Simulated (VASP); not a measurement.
# Ca3Lu5 (P-62m) in VASP: single point with PBE

Aim: the single point of Ca3Lu5 with PBE.

All numbers are computed with VASP 6.6.1; they aren't measurements. Logs are shortened: lines on timing, memory, paths and dates and some standing lists are left out, and cuts for length are marked.

## 1. The cell of the first run

It takes space group P-62m (No. 189, hexagonal). Conventional cell: a = 9.098 Å, b = 9.098 Å, c = 3.713 Å, α = 90.00°, β = 90.00°, γ = 120.00°. Within 4.4 Å of Ca (site symmetry m2m) lie 10 Lu at 3.35 to 3.79 Å and 2 Ca at 3.71 Å. Within 4.4 Å of Lu (site symmetry -6) lie 6 Ca at 3.35 Å and 5 Lu at 3.53 to 3.71 Å. Lu (site symmetry m2m) has 6 Lu at 3.53 to 3.80 Å and 6 Ca at 3.65 to 3.79 Å within 4.6 Å.

The cell was generated, and may not be a known phase.

## 2. Single point, PBE

INCAR reads:

```
SYSTEM = Ca3Lu5
  PREC = Accurate
  ENCUT = 530
  EDIFF = 1E-6
  ISMEAR = 0
  SIGMA = 0.1
  LREAL = .False.
  LASPH = .True.
  NELM = 300
  ALGO = All
  ISIF = 2
  LWAVE = .False.
  LCHARG = .False.
  GGA = PE
  NBANDS = 88
  GGA_COMPAT = .False.
  ISEARCH = 1
  KPAR = 4
```

KPOINTS reads:

```
Automatic mesh
0
Gamma
  3 3 4
  0 0 0
```

POSCAR reads:

```
Ca3Lu5
1.0
    9.0981537866      0.0000000000      0.0000000000
   -4.5490768933      7.8792323067      0.0000000000
    0.0000000000      0.0000000000      3.7131541156
Ca Lu
3 5
Direct
    0.0000000000      0.6041185401      0.5000000000
    0.3958814599      0.3958814599      0.5000000000
    0.6041185401      0.0000000000      0.5000000000
    0.6666666667      0.3333333333      0.0000000000
    0.3333333333      0.6666666667      0.0000000000
    0.0000000000      0.2409233877      0.0000000000
    0.2409233877      0.0000000000      0.0000000000
    0.7590766123      0.7590766123      0.0000000000
```

Potentials or basis: VASP PAW PBE potentials, release 64 (Ca_sv, Lu).

Command:

```sh
cat potpaw_PBE.64/Ca_sv/POTCAR potpaw_PBE.64/Lu/POTCAR > POTCAR
mpirun -np 4 vasp_std > vasp.out
```

OUTCAR:

```text
SYSTEM = Ca3Lu5
   PREC = Accurate
   ENCUT = 530
   EDIFF = 1E-6
   ISMEAR = 0
   LREAL = .False.
   LASPH = .True.
   NELM = 300
   ISIF = 2
   GGA = PE

 ion  position               nearest neighbor table
   1  0.000  0.604  0.500-   5 3.35   5 3.35   4 3.35   4 3.35
   2  0.396  0.396  0.500-   5 3.35   5 3.35   4 3.35   4 3.35
   3  0.604  0.000  0.500-   4 3.35   4 3.35   5 3.35   5 3.35
   4  0.667  0.333  0.000-   3 3.35   3 3.35   1 3.35   1 3.35   2 3.35   2 3.35   6 3.53   7 3.53
                             8 3.53
   5  0.333  0.667  0.000-   1 3.35   1 3.35   3 3.35   3 3.35   2 3.35   2 3.35   7 3.53   6 3.53
                             8 3.53
   6  0.000  0.241  0.000-   4 3.53   5 3.53   8 3.80   7 3.80
   7  0.241  0.000  0.000-   5 3.53   4 3.53   6 3.80   8 3.80
   8  0.759  0.759  0.000-   4 3.53   5 3.53   6 3.80   7 3.80

  LATTYP: Found a hexagonal cell.
 ALAT       =     9.0981537866
 C/A-ratio  =     0.4081217138

  Lattice vectors:

 A1 = (   9.0981537866,   0.0000000000,   0.0000000000)
 A2 = (  -4.5490768933,   7.8792323067,   0.0000000000)
 A3 = (   0.0000000000,   0.0000000000,   3.7131541156)

Analysis of symmetry for initial positions (statically):
=====================================================================
 Subroutine PRICEL returns:
 Original cell was already a primitive cell.

 Routine SETGRP: Setting up the symmetry group for a
 hexagonal supercell.

 Subroutine GETGRP returns: Found 12 space group operations
 (whereof 12 operations were pure point group operations)
 out of a pool of 24 trial point group operations.

The static configuration has the point symmetry D_3h.

Analysis of symmetry for dynamics (positions and initial velocities):
=====================================================================
 Subroutine PRICEL returns:
 Original cell was already a primitive cell.

 Routine SETGRP: Setting up the symmetry group for a
 hexagonal supercell.

 Subroutine GETGRP returns: Found 12 space group operations
 (whereof 12 operations were pure point group operations)
 out of a pool of 24 trial point group operations.

The dynamic configuration has the point symmetry D_3h.

 Subroutine INISYM returns: Found 12 space group operations
 (whereof 12 operations are pure point group operations),
 and found     1 'primitive' translations

----------------------------------------------------------------------------------------

                                     Primitive cell

  volume of cell :     266.1829

  direct lattice vectors                    reciprocal lattice vectors
     9.098153787  0.000000000  0.000000000     0.109912409  0.063457959  0.000000000
    -4.549076893  7.879232307  0.000000000     0.000000000  0.126915918  0.000000000
     0.000000000  0.000000000  3.713154116     0.000000000  0.000000000  0.269312818

  length of vectors
     9.098153787  9.098153787  3.713154116     0.126915918  0.126915918  0.269312818

  position of ions in fractional coordinates (direct lattice)
     1.000000000  0.604118540  0.500000000
     0.395881460  0.395881460  0.500000000
     0.604118540  0.000000000  0.500000000
     0.666666667  0.333333333  0.000000000
     0.333333333  0.666666667  0.000000000
     1.000000000  0.240923388  0.000000000
     0.240923388  0.000000000  0.000000000
     0.759076612  0.759076612  0.000000000

  ion indices of the primitive-cell ions
   primitive index   ion index
                 1           1
                 2           2
                 3           3
                 4           4
                 5           5
                 6           6
                 7           7
                 8           8

----------------------------------------------------------------------------------------

 KPOINTS: Automatic mesh

Automatic generation of k-mesh.
 Grid dimensions read from file:
 generate k-points for:    3    3    4

 Generating k-lattice:

  Cartesian coordinates                     Fractional coordinates (reciprocal lattice)
     0.036637470  0.021152653  0.000000000     0.333333333 -0.000000000  0.000000000
     0.000000000  0.042305306  0.000000000     0.000000000  0.333333333  0.000000000
     0.000000000  0.000000000  0.067328205     0.000000000  0.000000000  0.250000000

  Length of vectors
     0.042305306  0.042305306  0.067328205

  Shift w.r.t. Gamma in fractional coordinates (k-lattice)
     0.000000000  0.000000000  0.000000000

 Subroutine IBZKPT returns following result:
 ===========================================

 Found      9 irreducible k-points:

 Following reciprocal coordinates:
            Coordinates               Weight
  0.000000  0.000000  0.000000      1.000000
  0.333333 -0.000000  0.000000      6.000000
  0.333333  0.333333  0.000000      2.000000
  0.000000  0.000000  0.250000      2.000000
  0.333333 -0.000000  0.250000     12.000000
  0.333333  0.333333  0.250000      4.000000
  0.000000  0.000000  0.500000      1.000000
  0.333333 -0.000000  0.500000      6.000000
  0.333333  0.333333  0.500000      2.000000
   k-points           NKPTS =      9   k-points in BZ     NKDIM =      9   number of bands    NBANDS=     88
   number of dos      NEDOS =    301   number of ions     NIONS =      8
   total plane-waves  NPLWV = 137200
   dimension x,y,z NGX =    70 NGY =   70 NGZ =   28
   dimension x,y,z NGXF=   140 NGYF=  140 NGZF=   56
   ions per type =               3   5
   NGX,Y,Z   is equivalent  to a cutoff of  12.79, 12.79, 12.54 a.u.
   NGXF,Y,Z  is equivalent  to a cutoff of  25.58, 25.58, 25.07 a.u.
 SYSTEM =  Ca3Lu5
   PREC   = accura    normal or accurate (medium, high low for compatibility)
   ISTART =      0    job   : 0-new  1-cont  2-samecut
   ICHARG =      2    charge: 1-file 2-atom 10-const
   ISPIN  =      1    spin polarized calculation?
   LNONCOLLINEAR =      F non collinear calculations
   LSORBIT =      F    spin-orbit coupling
   LASPH  =      T    aspherical Exc in radial PAW
   ENCUT  =  530.0 eV  38.95 Ry    6.24 a.u.  17.08 17.08  6.97*2*pi/ulx,y,z
   NELM   =    300;   NELMIN=  2; NELMDL= -5     # of ELM steps
   EDIFF  = 0.1E-05   stopping-criterion for ELM
   LREAL  =      F    real-space projection
   EDIFFG = 0.1E-04   stopping-criterion for IOM
   NSW    =      0    number of steps for IOM
   IBRION =     -1    ionic relax: 0-MD 1-quasi-New 2-CG
   NFREE  =      0    steps in history (QN), initial steepest desc. (CG)
   ISIF   =      2    stress and relaxation
   ISYM   =      2    0-nonsym 1-usesym 2-fastsym
   POTIM  = 0.5000    time-step for ionic-motion
   TEBEG  =    0.0;   TEEND  =   0.0 temperature during run
   PSTRESS=    0.0 pullay stress
   NELECT =     155.0000    total number of electrons
   NUPDOWN=      -1.0000    fix difference up-down
   EMIN   =  10.00;   EMAX   =-10.00  energy-range for DOS
   EFERMI =   0.00;   METHOD = LEGACY
   ISMEAR =     0;   SIGMA  =   0.10  broadening in eV -4-tet -1-fermi 0-gaus
   EFERMI_NEDOS =   21; number of points for ismear=-14 and -15
   IALGO  =     58    algorithm
   IMIX   =      4    mixing-type and parameters
     AMIX     =   0.40;   BMIX     =  1.00
     AMIX_MAG =   1.60;   BMIX_MAG =  1.00
  volume/ion in A,a.u.               =      33.27       224.54
  Fermi-wavevector in a.u.,A,eV,Ry     =   1.367074  2.583395 25.427809  1.868891
  Thomas-Fermi vector in A             =   2.493159
   LORBIT       =      0    0 simple, 1 ext, 2 COOP (PROOUT), +10 PAW based schemes
   GGA     = PE    functional components
   LHFCALC =     F    Hartree Fock is set to
   AEXX    =    0.0000 exact exchange contribution
   IVDW    =     0    specifies the selected vdW correction
   LEPSILON=     F    determine dielectric tensor
   LRPA    =     F    only Hartree local field effects (RPA)
 non-spin polarized calculation
 Gauss-broadening in eV      SIGMA  =   0.10
  energy-cutoff  :      530.00
  volume of cell :      266.18
 maximum number of plane-waves:      7428
 NGX is ok and might be reduce to    70

 number of electron     154.9999994 magnetization

 Free energy of the ion-electron system (eV)
  ---------------------------------------------------
  ext. energy  EPLUGINS =         0.00000000
  ---------------------------------------------------
  free energy    TOTEN  =       -26.23204885 eV

  energy without entropy =      -26.18138307  energy(sigma->0) =      -26.20671596

 E-fermi :   2.0762     XC(G=0):  -9.4664

 val. band max:        2.0588674571   @ k =   0.0000   0.0000   0.5000
 cond. band min:       2.0921049497   @ k =   0.0000   0.0000   0.5000
 fundamental gap:      0.0332374926
 Fermi energy:         2.0762132288

 k-point     1 :       0.0000    0.0000    0.0000
  band No.  band energies     occupation
      1     -54.8669      2.00000
      2     -54.8651      2.00000
      3     -54.8651      2.00000
      4     -54.4665      2.00000
      5     -54.4665      2.00000
      6     -38.6515      2.00000
[... 80 lines left out ...]
     87       4.1968      0.00000
     88       4.2534      0.00000

 k-point     2 :       0.3333   -0.0000    0.0000
  band No.  band energies     occupation
      1     -54.8669      2.00000
      2     -54.8651      2.00000
      3     -54.8651      2.00000
      4     -54.4665      2.00000
      5     -54.4665      2.00000
      6     -38.6515      2.00000
[... 80 lines left out ...]
     87       4.1209      0.00000
     88       4.4079      0.00000

 k-point     3 :       0.3333    0.3333    0.0000
  band No.  band energies     occupation
      1     -54.8669      2.00000
      2     -54.8651      2.00000
      3     -54.8651      2.00000
      4     -54.4665      2.00000
      5     -54.4665      2.00000
      6     -38.6515      2.00000
[... 80 lines left out ...]
     87       4.2903      0.00000
     88       4.4945      0.00000

 k-point     4 :       0.0000    0.0000    0.2500
  band No.  band energies     occupation
      1     -54.8652      2.00000
      2     -54.8634      2.00000
      3     -54.8634      2.00000
      4     -54.4648      2.00000
      5     -54.4647      2.00000
      6     -38.6466      2.00000
[... 80 lines left out ...]
     87       3.6233      0.00000
     88       3.9242      0.00000

 k-point     5 :       0.3333   -0.0000    0.2500
  band No.  band energies     occupation
      1     -54.8652      2.00000
      2     -54.8634      2.00000
      3     -54.8634      2.00000
      4     -54.4648      2.00000
      5     -54.4647      2.00000
      6     -38.6466      2.00000
[... 80 lines left out ...]
     87       3.6329      0.00000
     88       3.9737      0.00000

 k-point     6 :       0.3333    0.3333    0.2500
  band No.  band energies     occupation
      1     -54.8652      2.00000
      2     -54.8634      2.00000
      3     -54.8634      2.00000
      4     -54.4647      2.00000
      5     -54.4647      2.00000
      6     -38.6465      2.00000
[... 80 lines left out ...]
     87       3.5640      0.00000
     88       3.8464      0.00000

 k-point     7 :       0.0000    0.0000    0.5000
  band No.  band energies     occupation
      1     -54.8636      2.00000
      2     -54.8618      2.00000
      3     -54.8618      2.00000
      4     -54.4630      2.00000
      5     -54.4630      2.00000
      6     -38.6418      2.00000
[... 80 lines left out ...]
     87       3.4912      0.00000
     88       3.7432      0.00000

 k-point     8 :       0.3333   -0.0000    0.5000
  band No.  band energies     occupation
      1     -54.8636      2.00000
      2     -54.8618      2.00000
      3     -54.8618      2.00000
      4     -54.4630      2.00000
      5     -54.4630      2.00000
      6     -38.6417      2.00000
[... 80 lines left out ...]
     87       3.4571      0.00000
     88       3.5638      0.00000

 k-point     9 :       0.3333    0.3333    0.5000
  band No.  band energies     occupation
      1     -54.8635      2.00000
      2     -54.8618      2.00000
      3     -54.8618      2.00000
      4     -54.4630      2.00000
      5     -54.4630      2.00000
      6     -38.6415      2.00000
[... 80 lines left out ...]
     87       3.3269      0.00000
     88       3.4287      0.00000

------------------------ aborting loop because EDIFF is reached ----------------------------------------

  FORCE on cell =-STRESS in cart. coord.  units (eV):
  Direction    XX          YY          ZZ          XY          YZ          ZX
  --------------------------------------------------------------------------------------
  -------------------------------------------------------------------------------------
  Total        0.1840923      0.1840923      0.0040049      0.0000000      0.0000000      0.0000000
  in kB        1.1080671      1.1080671      0.0241057      0.0000000      0.0000000      0.0000000
  external PRESSURE =       0.7467466 kB  Pullay stress =       0.0000000 kB

 VOLUME and BASIS-vectors are now :
 -----------------------------------------------------------------------------
  energy-cutoff  :      530.00
  volume of cell :      266.18
      direct lattice vectors                 reciprocal lattice vectors
     9.098153787  0.000000000  0.000000000     0.109912409  0.063457959  0.000000000
    -4.549076893  7.879232307  0.000000000     0.000000000  0.126915918  0.000000000
     0.000000000  0.000000000  3.713154116     0.000000000  0.000000000  0.269312818

 POSITION                                       TOTAL-FORCE (eV/Angst)
 -----------------------------------------------------------------------------------
     -2.74818      4.75999      1.85658         0.000429     -0.000744     -0.000000
      1.80090      3.11924      1.85658         0.000429      0.000744      0.000000
      5.49636      0.00000      1.85658        -0.000859      0.000000      0.000000
      4.54908      2.62641      0.00000         0.000000      0.000000      0.000000
     -0.00000      5.25282      0.00000        -0.000000      0.000000      0.000000
     -1.09598      1.89829      0.00000        -0.002407      0.004168      0.000000
      2.19196      0.00000      0.00000         0.004813      0.000000      0.000000
      3.45310      5.98094      0.00000        -0.002407     -0.004168      0.000000
 -----------------------------------------------------------------------------------
    total drift:                                0.000001      0.000002     -0.000000

  FREE ENERGIE OF THE ION-ELECTRON SYSTEM (eV)
  ---------------------------------------------------
  free  energy   TOTEN  =       -26.2320488545 eV

  energy  without entropy=      -26.1813901921  energy(sigma->0) =      -26.20671952
```

Wall time 3.8 min (4 MPI ranks of Intel Xeon Platinum 8375C at 2.90GHz (Ice Lake), shared host); peak memory 0.64 GiB.

Results:

```
Free energy            : -26.2320 eV
Pressure               : 0.1 GPa
Largest force          : 0.005 eV/Å
Band gap on the k mesh : zero (an odd number of electrons rules out a gap without spin polarisation)
```

Forces on the atoms (eV/Å):
```
Ca   0.000 -0.001  0.000
Ca   0.000  0.001  0.000
Ca  -0.001  0.000  0.000
Lu   0.000  0.000  0.000
Lu   0.000  0.000  0.000
Lu  -0.002  0.004  0.000
Lu   0.005  0.000  0.000
Lu  -0.002 -0.004  0.000
```

Stress tensor (GPa, compression positive):
```
0.11 0.00 0.00
0.00 0.11 0.00
0.00 0.00 0.00
```

Levels at points of the mesh, in eV from the Fermi level:
```
           k point  band 74  band 75  band 76  band 77  band 78  band 79  band 80  band 81
(0.00, 0.00, 0.00)    -1.90    -0.59    -0.17    -0.17     0.44     0.69     0.69     0.75
(0.00, 0.00, 0.50)    -0.93    -0.63    -0.40    -0.40    -0.02     0.02     0.02     0.16
```

Caveat: the k points lie up to 0.42 Å⁻¹ apart, too coarse for converged energies and pressures of a metal; spin-orbit coupling is left out, which moves the levels of the heavy elements.

The gap in the log of VASP goes by the Fermi energy; the results here count the filled bands.